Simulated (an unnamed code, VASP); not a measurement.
# One calculation of WC, two programs

POSCAR

```
WC
1.0
    2.9065000000      0.0000000000      0.0000000000
   -1.4532500000      2.5171028361      0.0000000000
    0.0000000000      0.0000000000      2.8366000000
W C
1 1
Direct
    0.0000000000      0.0000000000      0.0000000000
    0.6666666667      0.3333333333      0.5000000000
```

The input INCAR.step1:

```
  PREC = Accurate
  ENCUT = 660
  ISMEAR = 0
  SIGMA = 0.1
  LREAL = F
  LASPH = T
  NELM = 120
  NBANDS = 16
  GGA = PE
  ALGO = Normal
  EDIFF = 1E-5
  LWAVE = T
  LCHARG = F
  GGA_COMPAT = F
```

The input INCAR.step2:

```
  PREC = Accurate
  ENCUT = 660
  EDIFF = 1E-6
  ISMEAR = 0
  SIGMA = 0.1
  LREAL = F
  LASPH = T
  NELM = 120
  ALGO = Normal
  ISIF = 2
  LWAVE = F
  LCHARG = T
  METAGGA = R2SCAN
  LMIXTAU = T
  LELF = T
  LVHAR = T
  NBANDS = 16
  ISTART = 1
  GGA_COMPAT = F
```

Contents of KPOINTS:

```
regular mesh
0
Gamma
  18 18 14
```

Input for the unnamed code:

```yaml
crystal:
  lattice:
    - [2.9065, 0.0, 0.0]
    - [-1.45325, 2.5171028361, 0.0]
    - [0.0, 0.0, 2.8366]
  atoms:
    - { symbol: W, position: [0.0, 0.0, 0.0] }
    - { symbol: C, position: [0.6666666667, 0.3333333333, 0.5] }
basis:
  ecutwfc: 500
kpoints:
  mp_grid: { grid: [18, 18, 14] }
hamiltonian:
  xc: r2scan
scf:
  occupations: { method: gaussian, width: 0.1 }
output:
  forces: true
  stress: true
  eigenvalues: true
  populations: true
```

Alike in both runs: task single point; functional r2SCAN; k mesh 18 × 18 × 14; occupations gaussian, width 0.1 eV; no spin polarisation.

|  | VASP | unnamed code |
| --- | --- | --- |
| version | VASP 6.6.1 | unnamed code |
| potentials or method | VASP PAW PBE potentials, release 64 (W_sv, C) | scalar-relativistic, plane waves, PAW |
| plane-wave cutoff (eV) | 660 | 500 |
| valence electrons in the cell | 18 | 18 |

|  | VASP | unnamed code | unnamed code less VASP |
| --- | --- | --- | --- |
| gap on the k mesh at the Fermi level (eV) | none | none | - |
| pressure (GPa) | 3.2 | 1.4 | -1.82 |
| traceless stress, the component that is largest in VASP (GPa) | -0.69 | -0.90 | -0.217 |

VASP's potentials were made for PBE, not for r2SCAN. A gap of «none» marks a metal or a gap that the smearing closes.

Spin-orbit coupling is off throughout.

How long it took:

- unnamed code: 9.1 s of wall time on 1 thread of an Intel Xeon 6975P-C (Granite Rapids), started by `dft run input.yaml --threads 1 --pin off --max-ram 2560MiB --backend cpu --events-out ev --progress --plain --runs-dir out`.

Each time is that of a single run on a host shared with other jobs, which can slow it. A run may also have computed things that aren't shown. The unnamed code was a development build.
